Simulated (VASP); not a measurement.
# SmTa3Cl2 in VASP: notebook

SmTa3Cl2 is run at these levels: PBE; tasks: relaxation of cell and atoms, single point.

Program: VASP 6.6.1. These are calculated values, not measurements. Logs are shortened: lines on timing, memory, paths and dates and some standing lists are left out, and cuts for length are marked.

## 1. The cell of the first run

The structure is trigonal, space group P-3m1 (No. 164). Conventional cell: a = 4.868 Å, b = 4.868 Å, c = 6.513 Å, α = 90.00°, β = 90.00°, γ = 120.00°. Sm (site symmetry -3m) has 6 Cl at 2.84 Å and 2 Ta at 3.26 Å within 3.7 Å. Ta (site symmetry 3m) has 1 Cl at 2.45 Å and 6 Ta at 2.83 to 2.90 Å within 3.2 Å. Within 3.7 Å of Ta (site symmetry -3m) lie 6 Ta at 2.83 Å and 2 Sm at 3.26 Å. Cl (site symmetry 3m) has 1 Ta at 2.45 Å and 3 Sm at 2.84 Å and 3 Cl at 2.94 Å within 3.2 Å.

## 2. Relaxation of cell and atoms, PBE

File INCAR:

```
PREC = Accurate
ENCUT = 500
EDIFF = 1E-7
ISMEAR = 0
SIGMA = 0.1
LREAL = False
LASPH = True
NELM = 200
ALGO = Normal
ISIF = 3
LWAVE = False
LCHARG = False
GGA = PE
IBRION = 2
NSW = 80
EDIFFG = -0.001
GGA_COMPAT = False
NELMIN = 4
LMAXMIX = 6
```

File KPOINTS:

```
regular mesh
0
Gamma
  6 6 6
```

File POSCAR:

```
SmTa3Cl2
1.0
    4.8675969547      0.0000000000      0.0000000000
   -2.4337984773      4.2154626181      0.0000000000
    0.0000000000      0.0000000000      6.5126184863
Sm Ta Cl
1 3 2
Direct
    0.0000000000      0.0000000000      0.0000000000
    0.3333333333      0.6666666667      0.5559309575
    0.6666666667      0.3333333333      0.4440690425
    0.0000000000      0.0000000000      0.5000000000
    0.3333333333      0.6666666667     -0.0675634412
    0.6666666667      0.3333333333      1.0675634412
```

Potentials or basis: VASP PAW PBE potentials, release 64 (Sm_3, Ta_pv, Cl), 4f in core.

Command:

```
cat potpaw_PBE.64/Sm_3/POTCAR potpaw_PBE.64/Ta_pv/POTCAR potpaw_PBE.64/Cl/POTCAR > POTCAR
mpirun -np 1 vasp_std > vasp.out
```

OUTCAR:

```text
PREC = Accurate
   ENCUT = 500
   EDIFF = 1E-7
   ISMEAR = 0
   LREAL = False
   LASPH = True
   NELM = 200
   ISIF = 3
   GGA = PE
   IBRION = 2
   NSW = 80
   EDIFFG = -0.001
   NELMIN = 4

 ion  position               nearest neighbor table
   1  0.000  0.000  0.000-   5 2.84   6 2.84   5 2.84   6 2.84   6 2.84   5 2.84   4 3.26   4 3.26

   2  0.333  0.667  0.556-   5 2.45   4 2.83   4 2.83   4 2.83   3 2.90   3 2.90   3 2.90
   3  0.667  0.333  0.444-   6 2.45   4 2.83   4 2.83   4 2.83   2 2.90   2 2.90   2 2.90
   4  0.000  0.000  0.500-   2 2.83   3 2.83   2 2.83   3 2.83   3 2.83   2 2.83   1 3.26   1 3.26

   5  0.333  0.667  0.932-   2 2.45   1 2.84   1 2.84   1 2.84
   6  0.667  0.333  0.068-   3 2.45   1 2.84   1 2.84   1 2.84

  LATTYP: Found a hexagonal cell.
 ALAT       =     4.8675969547
 C/A-ratio  =     1.3379535214

  Lattice vectors:

 A1 = (   4.8675969547,   0.0000000000,   0.0000000000)
 A2 = (  -2.4337984773,   4.2154626181,   0.0000000000)
 A3 = (   0.0000000000,   0.0000000000,   6.5126184863)

Analysis of symmetry for initial positions (statically):
=====================================================================
 Subroutine PRICEL returns:
 Original cell was already a primitive cell.

 Routine SETGRP: Setting up the symmetry group for a
 hexagonal supercell.

 Subroutine GETGRP returns: Found 12 space group operations
 (whereof 12 operations were pure point group operations)
 out of a pool of 24 trial point group operations.

The static configuration has the point symmetry D_3d.

Analysis of symmetry for dynamics (positions and initial velocities):
=====================================================================
 Subroutine PRICEL returns:
 Original cell was already a primitive cell.

 Routine SETGRP: Setting up the symmetry group for a
 hexagonal supercell.

 Subroutine GETGRP returns: Found 12 space group operations
 (whereof 12 operations were pure point group operations)
 out of a pool of 24 trial point group operations.

The dynamic configuration has the point symmetry D_3d.

 Subroutine INISYM returns: Found 12 space group operations
 (whereof 12 operations are pure point group operations),
 and found     1 'primitive' translations

----------------------------------------------------------------------------------------

                                     Primitive cell

  volume of cell :     133.6335

  direct lattice vectors                    reciprocal lattice vectors
[... 104 lines left out ...]
   TEBEG  =    0.0;   TEEND  =   0.0 temperature during run
   PSTRESS=    0.0 pullay stress
   NELECT =      58.0000    total number of electrons
   NUPDOWN=      -1.0000    fix difference up-down
   EMIN   =  10.00;   EMAX   =-10.00  energy-range for DOS
   EFERMI =   0.00;   METHOD = LEGACY
   ISMEAR =     0;   SIGMA  =   0.10  broadening in eV -4-tet -1-fermi 0-gaus
   EFERMI_NEDOS =   21; number of points for ismear=-14 and -15
   IALGO  =     38    algorithm
   IMIX   =      4    mixing-type and parameters
     AMIX     =   0.40;   BMIX     =  1.00
     AMIX_MAG =   1.60;   BMIX_MAG =  1.00
  volume/ion in A,a.u.               =      22.27       150.30
  Fermi-wavevector in a.u.,A,eV,Ry     =   1.239498  2.342311 20.903367  1.536354
  Thomas-Fermi vector in A             =   2.373978
   LORBIT       =      0    0 simple, 1 ext, 2 COOP (PROOUT), +10 PAW based schemes
   GGA     = PE    functional components
   LHFCALC =     F    Hartree Fock is set to
   AEXX    =    0.0000 exact exchange contribution
   IVDW    =     0    specifies the selected vdW correction
   LEPSILON=     F    determine dielectric tensor
   LRPA    =     F    only Hartree local field effects (RPA)
 conjugate gradient relaxation of ions
 non-spin polarized calculation
 Gauss-broadening in eV      SIGMA  =   0.10
  energy-cutoff  :      500.00
  volume of cell :      133.63
 maximum number of plane-waves:      3417
   NGX = 17   NGY = 17   NGZ = 23

--------------------------------------- Ionic step        1  -------------------------------------------

 number of electron      58.0000001 magnetization

 Free energy of the ion-electron system (eV)
  ---------------------------------------------------
  ext. energy  EPLUGINS =         0.00000000
  ---------------------------------------------------
  free energy    TOTEN  =       -45.11093580 eV

  energy without entropy =      -45.07953267  energy(sigma->0) =      -45.09523423

------------------------ aborting loop because EDIFF is reached ----------------------------------------

  FORCE on cell =-STRESS in cart. coord.  units (eV):
  Direction    XX          YY          ZZ          XY          YZ          ZX
  --------------------------------------------------------------------------------------
  -------------------------------------------------------------------------------------
  Total        0.0300858      0.0300858      0.0411068      0.0000000      0.0000000     -0.0000000
  in kB        0.3607089      0.3607089      0.4928428      0.0000000      0.0000000     -0.0000000
  external PRESSURE =       0.4047535 kB  Pullay stress =       0.0000000 kB
[... 267 lines left out ...]
--------------------------------------- Ionic step        8  -------------------------------------------

 number of electron      58.0000001 magnetization

 Free energy of the ion-electron system (eV)
  ---------------------------------------------------
  ext. energy  EPLUGINS =         0.00000000
  ---------------------------------------------------
  free energy    TOTEN  =       -45.11095130 eV

  energy without entropy =      -45.07953857  energy(sigma->0) =      -45.09524493

 E-fermi :   4.7459     XC(G=0): -10.7078

 val. band max:        4.7243501856   @ k =   0.1667   0.1667   0.5000
 cond. band min:       4.7471242336   @ k =   0.1667   0.1667   0.0000
 fundamental gap:      0.0227740480
 Fermi energy:         4.7459351815

 k-point     1 :       0.0000    0.0000    0.0000
  band No.  band energies     occupation
      1     -37.0539      2.00000
      2     -29.7358      2.00000
      3     -29.6879      2.00000
      4     -29.5362      2.00000
      5     -29.5362      2.00000
      6     -29.5045      2.00000
[... 877 lines left out ...]
     33       6.7016      0.00000
     34       7.1463      0.00000

 [... further k-points ...]

------------------------ aborting loop because EDIFF is reached ----------------------------------------

  FORCE on cell =-STRESS in cart. coord.  units (eV):
  Direction    XX          YY          ZZ          XY          YZ          ZX
  --------------------------------------------------------------------------------------
  -------------------------------------------------------------------------------------
  Total        0.0024518      0.0024518      0.0010503      0.0000000      0.0000000     -0.0000000
  in kB        0.0293910      0.0293910      0.0125904      0.0000000      0.0000000     -0.0000000
  external PRESSURE =       0.0237908 kB  Pullay stress =       0.0000000 kB
[... 21 lines left out ...]
  FREE ENERGIE OF THE ION-ELECTRON SYSTEM (eV)
  ---------------------------------------------------
  free  energy   TOTEN  =       -45.1109512978 eV

  energy  without entropy=      -45.0795385665  energy(sigma->0) =      -45.09524493

 reached required accuracy - stopping structural energy minimisation
```

Wall time 11 min (1 thread of Intel Xeon Platinum 8259CL at 2.50GHz (Skylake/Cascade Lake), shared host); peak memory 0.34 GiB.

What came out:

```
Free energy                           : -45.1110 eV
Relaxed volume                        : 22.28 Å³/atom
Relaxed cell                          : a = 4.868 Å, b = 4.868 Å, c = 6.511 Å, α = 90.00°, β = 90.00°, γ = 120.00°
Space group after relaxing (to 0.1 Å) : P-3m1 (No. 164)
Energy gained by relaxing             : 0.0 meV/atom
Ionic steps                           : 8
Pressure after relaxing               : 0.0 GPa
Band gap on the k mesh                : zero (bands 29 and 30 overlap by 0.98 eV)
```

Final structure:
```cif
data_structure
_symmetry_space_group_name_H-M 'P 1'
_symmetry_Int_Tables_number 1
_cell_length_a 4.8684
_cell_length_b 4.8684
_cell_length_c 6.5115
_cell_angle_alpha 90.000
_cell_angle_beta 90.000
_cell_angle_gamma 120.000
_cell_volume 133.65
loop_
_atom_site_label
_atom_site_type_symbol
_atom_site_fract_x
_atom_site_fract_y
_atom_site_fract_z
_atom_site_occupancy
Sm1 Sm 0.00000 0.00000 0.00000 1
Ta1 Ta 0.33333 0.66667 0.55588 1
Ta2 Ta 0.66667 0.33333 0.44412 1
Ta3 Ta 0.00000 0.00000 0.50000 1
Cl1 Cl 0.33333 0.66667 0.93262 1
Cl2 Cl 0.66667 0.33333 0.06738 1
```

Levels at points of the mesh, in eV from the Fermi level:
| k point | band 26 | band 27 | band 28 | band 29 | band 30 | band 31 | band 32 | band 33 |
| --- | --- | --- | --- | --- | --- | --- | --- | --- |
| (0.00, 0.00, 0.00) | -0.88 | -0.88 | -0.37 | 0.13 | 0.13 | 1.21 | 1.21 | 1.66 |
| (0.50, 0.00, 0.00) | -1.62 | -0.75 | -0.74 | -0.60 | -0.58 | 1.68 | 2.02 | 2.21 |
| (0.00, 0.00, 0.50) | -0.91 | -0.91 | 0.40 | 0.40 | 0.52 | 0.52 | 0.57 | 2.01 |
| (0.50, 0.00, 0.50) | -1.06 | -1.04 | -0.67 | -0.58 | 0.53 | 0.68 | 1.69 | 1.80 |

Caveat: spin-orbit coupling is left out, which moves the levels of the heavy elements; the 4f electrons are frozen in the core, so they carry no moment and show no levels; the run has no spin polarisation. With open d or f shells a metallic result of PBE can be an artefact of self-interaction; +U or a hybrid may open a gap.

## 3. Relaxation of cell and atoms, PBE

This run uses another cell than the first one, of 22.33 Å³/atom.

File INCAR:

```
ALGO = Normal ; EDIFF = 1E-7
EDIFFG = -0.01 ; ENCUT = 500
GGA = PE ; GGA_COMPAT = False
IBRION = 2 ; ISIF = 3
ISMEAR = 0 ; LASPH = True
LCHARG = False ; LMAXMIX = 6
LREAL = False ; LWAVE = False
NELM = 200 ; NELMIN = 4
NSW = 100 ; PREC = Accurate
SIGMA = 0.1
```

File KPOINTS:

```
k-points
0
Gamma
  6 6 6
```

File POSCAR:

```
SmTa3Cl2
1.0
    4.8550232352      0.0000000000      0.0000000000
   -2.4275116176      4.2045734576      0.0000000000
    0.0000000000      0.0000000000      6.5646887673
Sm Ta Cl
1 3 2
Direct
    0.0000000000      0.0000000000      0.0000000000
    0.3333333333      0.6666666667      0.5586579384
    0.6666666667      0.3333333333      0.4413420616
    0.0000000000      0.0000000000      0.5000000000
    0.3333333333      0.6666666667     -0.0682898543
    0.6666666667      0.3333333333      1.0682898543
```

Potentials or basis: VASP PAW PBE potentials, release 64 (Sm_3, Ta_pv, Cl), 4f in core.

Command:

```
cat potpaw_PBE.64/Sm_3/POTCAR potpaw_PBE.64/Ta_pv/POTCAR potpaw_PBE.64/Cl/POTCAR > POTCAR
mpirun -np 1 vasp_std > vasp.out
```

It took 12 min on 1 thread of Intel Xeon Platinum 8259CL at 2.50GHz (Skylake/Cascade Lake), shared host; peak memory 0.34 GiB.

Results (log left out):

```
Free energy                           : -45.1111 eV
Relaxed volume                        : 22.28 Å³/atom
Relaxed cell                          : a = 4.868 Å, b = 4.868 Å, c = 6.513 Å, α = 90.00°, β = 90.00°, γ = 120.00°
Space group after relaxing (to 0.1 Å) : P-3m1 (No. 164)
Energy gained by relaxing             : 0.5 meV/atom
Ionic steps                           : 7
Pressure after relaxing               : 0.0 GPa
Largest force after relaxing          : 0.006 eV/Å
Band gap on the k mesh                : zero (bands 29 and 30 overlap by 0.98 eV)
```

Forces on the atoms (eV/Å):
```
Sm   0.000  0.000  0.000
Ta   0.000  0.000  0.006
Ta   0.000  0.000 -0.006
Ta   0.000  0.000  0.000
Cl   0.000  0.000  0.004
Cl   0.000  0.000 -0.004
```

Step by step:
| step | energy change (eV) | largest force (eV/Å) | pressure (GPa) | volume (Å³) |
| --- | --- | --- | --- | --- |
| 1 | 0.0000 | 0.0954 | 0.18 | 134.01 |
| 2 | -0.0009 | 0.0554 | -0.28 | 134.48 |
| 3 | -0.0009 | 0.0582 | -0.25 | 134.45 |
| 4 | -0.0018 | 0.0305 | -0.17 | 134.24 |
| 5 | -0.0026 | 0.0337 | 0.00 | 133.76 |
| 6 | -0.0027 | 0.0173 | 0.00 | 133.66 |
| 7 | -0.0027 | 0.0059 | 0.00 | 133.69 |

Final structure:
```xyz
6
Lattice="4.8682 0.0000 0.0000 -2.4341 4.2160 0.0000 0.0000 0.0000 6.5135" Properties=species:S:1:pos:R:3 pbc="T T T"
Sm    0.0000    0.0000    0.0000
Ta    0.0000    2.8107    3.6196
Ta    2.4341    1.4053    2.8939
Ta    0.0000    0.0000    3.2567
Cl    0.0000    2.8107    6.0728
Cl    2.4341    1.4053    0.4407
```

Levels at points of the mesh, in eV from the Fermi level:
```csv
k point,band 27,band 28,band 29,band 30,band 31,band 32
"(0.00, 0.00, 0.00)",-0.88,-0.36,0.13,0.13,1.21,1.21
"(0.50, 0.00, 0.00)",-0.75,-0.74,-0.60,-0.58,1.69,2.02
"(0.00, 0.00, 0.50)",-0.91,0.40,0.40,0.52,0.52,0.57
"(0.50, 0.00, 0.50)",-1.04,-0.67,-0.59,0.53,0.68,1.69
```

Caveat: spin-orbit coupling is left out, which moves the levels of the heavy elements; the 4f electrons are frozen in the core, so they carry no moment and show no levels; the run has no spin polarisation. Spin polarisation is off, so any magnetic state and its effect on volume and gap are missing.

## 4. Single point, PBE

This run uses another cell than the first one, of 22.33 Å³/atom.

File INCAR:

```
PREC = Accurate ; ENCUT = 500
EDIFF = 1E-6 ; ISMEAR = 0
SIGMA = 0.1 ; LREAL = False
LASPH = True ; NELM = 200
ALGO = Normal ; ISIF = 2
LWAVE = False ; LCHARG = True
GGA = PE ; LELF = True
LVHAR = True ; NBANDS = 38
GGA_COMPAT = False ; LMAXMIX = 6
```

File KPOINTS:

```
Automatic mesh
0
Gamma
  12 12 4
```

POSCAR is that of step 3.

Potentials or basis: VASP PAW PBE potentials, release 64 (Sm_3, Ta_pv, Cl), 4f in core.

Command:

```
cat potpaw_PBE.64/Sm_3/POTCAR potpaw_PBE.64/Ta_pv/POTCAR potpaw_PBE.64/Cl/POTCAR > POTCAR
mpirun -np 1 vasp_std > vasp.out
```

OUTCAR:

```text
PREC = Accurate
   ENCUT = 500
   EDIFF = 1E-6
   ISMEAR = 0
   LREAL = False
   LASPH = True
   NELM = 200
   ISIF = 2
   GGA = PE

 ion  position               nearest neighbor table
   1  0.000  0.000  0.000-   5 2.84   6 2.84   5 2.84   6 2.84   6 2.84   5 2.84   4 3.28   4 3.28

   2  0.333  0.667  0.559-   5 2.45   4 2.83   4 2.83   4 2.83   3 2.91   3 2.91   3 2.91
   3  0.667  0.333  0.441-   6 2.45   4 2.83   4 2.83   4 2.83   2 2.91   2 2.91   2 2.91
   4  0.000  0.000  0.500-   2 2.83   3 2.83   2 2.83   3 2.83   3 2.83   2 2.83   1 3.28   1 3.28

   5  0.333  0.667  0.932-   2 2.45   1 2.84   1 2.84   1 2.84
   6  0.667  0.333  0.068-   3 2.45   1 2.84   1 2.84   1 2.84

  LATTYP: Found a hexagonal cell.
 ALAT       =     4.8550232352
 C/A-ratio  =     1.3521436354

  Lattice vectors:

 A1 = (   4.8550232352,   0.0000000000,   0.0000000000)
 A2 = (  -2.4275116176,   4.2045734576,   0.0000000000)
 A3 = (   0.0000000000,   0.0000000000,   6.5646887673)

Analysis of symmetry for initial positions (statically):
[... 184 lines left out ...]
 cond. band min:       4.7176016240   @ k =   0.1667   0.0833   0.5000
 fundamental gap:      0.0035586463
 Fermi energy:         4.7140685076

 k-point     1 :       0.0000    0.0000    0.0000
  band No.  band energies     occupation
      1     -37.0899      2.00000
      2     -29.7343      2.00000
      3     -29.6963      2.00000
      4     -29.5522      2.00000
      5     -29.5522      2.00000
      6     -29.5219      2.00000
[... 973 lines left out ...]
     37       7.7654      0.00000
     38       8.2421      0.00000

 [... further k-points ...]

------------------------ aborting loop because EDIFF is reached ----------------------------------------

  FORCE on cell =-STRESS in cart. coord.  units (eV):
  Direction    XX          YY          ZZ          XY          YZ          ZX
  --------------------------------------------------------------------------------------
  -------------------------------------------------------------------------------------
  Total        0.0553274      0.0553274      0.0550820      0.0000000     -0.0000000      0.0000000
  in kB        0.6614899      0.6614899      0.6585562      0.0000000     -0.0000000      0.0000000
  external PRESSURE =       0.6605120 kB  Pullay stress =       0.0000000 kB

 VOLUME and BASIS-vectors are now :
 -----------------------------------------------------------------------------
  energy-cutoff  :      500.00
  volume of cell :      134.01
      direct lattice vectors                 reciprocal lattice vectors
     4.855023235  0.000000000  0.000000000     0.205972238  0.118918127  0.000000000
    -2.427511618  4.204573458  0.000000000     0.000000000  0.237836254  0.000000000
     0.000000000  0.000000000  6.564688767     0.000000000  0.000000000  0.152330146

 POSITION                                       TOTAL-FORCE (eV/Angst)
 -----------------------------------------------------------------------------------
      0.00000      0.00000      0.00000        -0.000000      0.000000      0.000000
     -0.00000      2.80305      3.66742        -0.000000      0.000000     -0.011353
      2.42751      1.40152      2.89727         0.000000      0.000000      0.011353
      0.00000      0.00000      3.28234        -0.000000      0.000000      0.000000
     -0.00000      2.80305      6.11639        -0.000000      0.000000      0.011831
      2.42751      1.40152      0.44830         0.000000      0.000000     -0.011831
 -----------------------------------------------------------------------------------
    total drift:                                0.000000     -0.000000      0.000000

  FREE ENERGIE OF THE ION-ELECTRON SYSTEM (eV)
  ---------------------------------------------------
  free  energy   TOTEN  =       -45.1206861705 eV

  energy  without entropy=      -45.0862857213  energy(sigma->0) =      -45.10348595
```

OSZICAR:

```text
N       E                     dE             d eps       ncg     rms          rms(c)
DAV:   1     0.522524103403E+03    0.52252E+03   -0.29316E+04  5244   0.142E+03
DAV:   2    -0.158255427847E+02   -0.53835E+03   -0.52388E+03  5936   0.397E+02
DAV:   3    -0.459539620454E+02   -0.30128E+02   -0.29514E+02  6716   0.837E+01
DAV:   4    -0.466532823814E+02   -0.69932E+00   -0.69473E+00  6720   0.124E+01
DAV:   5    -0.466675543094E+02   -0.14272E-01   -0.14259E-01  6672   0.175E+00    0.207E+01
DAV:   6    -0.455736575689E+02    0.10939E+01   -0.31162E+00  7088   0.984E+00    0.110E+01
DAV:   7    -0.456826604087E+02   -0.10900E+00   -0.68338E+00  6696   0.929E+00    0.543E+00
DAV:   8    -0.451219771774E+02    0.56068E+00   -0.42824E+00  6896   0.673E+00    0.121E+00
DAV:   9    -0.451204162005E+02    0.15610E-02   -0.12233E-01  6476   0.184E+00    0.410E-01
DAV:  10    -0.451206375608E+02   -0.22136E-03   -0.65285E-03  6710   0.462E-01    0.141E-01
DAV:  11    -0.451206791508E+02   -0.41590E-04   -0.10151E-03  7222   0.168E-01    0.491E-02
DAV:  12    -0.451206898661E+02   -0.10715E-04   -0.16291E-04  6950   0.769E-02    0.212E-02
DAV:  13    -0.451206862354E+02    0.36308E-05   -0.35712E-05  6934   0.349E-02    0.703E-03
DAV:  14    -0.451206861705E+02    0.64860E-07   -0.19925E-06  4700   0.103E-02
   1 F= -.45120686E+02 E0= -.45103486E+02  d E =-.344004E-01
```

stdout:

```text
POSCAR found type information on POSCAR SmTaCl
 POSCAR found :  3 types and       6 ions
 scaLAPACK will be used
 LDA part: xc-table for (Slater+PW92), standard interpolation
 POSCAR, INCAR and KPOINTS ok, starting setup
 FFT: planning ... GRIDC
 FFT: planning ... GRID_SOFT
 FFT: planning ... GRID
 WAVECAR not read
 entering main loop
```

Run time: 3.4 min. Hardware: 1 thread of Intel Xeon Platinum 8488C (Sapphire Rapids), shared host; peak memory 0.44 GiB.

Results:

```yaml
Free_energy: -45.1207 eV
Pressure: 0.1 GPa
Largest_force: 0.012 eV/Å
Band_gap_on_the_k_mesh: zero (bands 29 and 30 overlap by 0.95 eV)
```

Forces on the atoms (eV/Å):
```
Sm   0.000  0.000  0.000
Ta   0.000  0.000 -0.011
Ta   0.000  0.000  0.011
Ta   0.000  0.000  0.000
Cl   0.000  0.000  0.012
Cl   0.000  0.000 -0.012
```

Caveat: spin-orbit coupling is left out, which moves the levels of the heavy elements; the 4f electrons are frozen in the core, so they carry no moment and show no levels; the run has no spin polarisation.

(Continued in part 2 of 2.)

The gap in the log of VASP goes by the Fermi energy; the results here count the filled bands.